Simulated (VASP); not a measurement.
Here is a VASP 6.6.1 calculation.

Contents of INCAR:

```
SYSTEM = Te2Mo
PREC     = Accurate       ! precision mode
ENCUT    = 520            ! plane-wave cutoff, eV
EDIFF    = 1E-6           ! SCF threshold, eV
ISMEAR   = -1             ! smearing method
SIGMA    = 0.02           ! smearing width, eV
LREAL    = .False.        ! projectors in reciprocal space
LASPH    = .True.         ! aspherical terms in the spheres
NELM     = 80             ! most SCF steps
ALGO     = Normal         ! electronic algorithm
ISIF     = 2              ! what is computed and relaxed
LWAVE    = .False.        ! write WAVECAR
LCHARG   = .False.        ! write CHGCAR
GGA      = PE             ! functional
NBANDS   = 35             ! bands
```

KPOINTS

```
Automatic mesh
0
Gamma
  4 4 6
  0 0 0.5
```

POSCAR

```
Te2Mo
1.0
    6.6419834218      0.0000000000      0.0000000000
    0.0000000000      6.6419834218      0.0000000000
    0.0000000000      0.0000000000      3.6274815994
Mo Te
2 4
Direct
    0.0000000000      0.0000000000      0.0000000000
    0.5000000000      0.5000000000      0.5000000000
    0.2863161999      0.2863161999      0.0000000000
    0.2136838001      0.7863161999      0.5000000000
    0.7863161999      0.2136838001      0.5000000000
    0.7136838001      0.7136838001      0.0000000000
```

Potentials or basis: VASP PAW PBE potentials, release 64 (Mo_sv, Te).

The run is started by

```bash
$ cat potpaw_PBE.64/Mo_sv/POTCAR potpaw_PBE.64/Te/POTCAR > POTCAR
$ mpirun -np 1 vasp_std > vasp.out
```

**Question.** Predict the band gap on the k mesh.

**Answer.** Zero (bands 26 and 27 overlap by 0.60 eV).

**Question.** Estimate the pressure.

**Answer.** 0.8 GPa.

**Question.** What does it give for the largest force?

**Answer.** 0.120 eV/Å.

Stress tensor (GPa, compression positive):
```
0.85 0.00 0.00
0.00 0.85 0.00
0.00 0.00 0.77
```

Caveat: the structure was generated, so it needn't be the stable form of Te2Mo; spin-orbit coupling is left out, which moves the levels of the heavy elements.

Run time: a run of the PBE single point behind this (6 atoms in its input) took 47 s of wall time on one MPI rank of AMD EPYC 9R45 (Zen 5). The host was shared with other jobs.
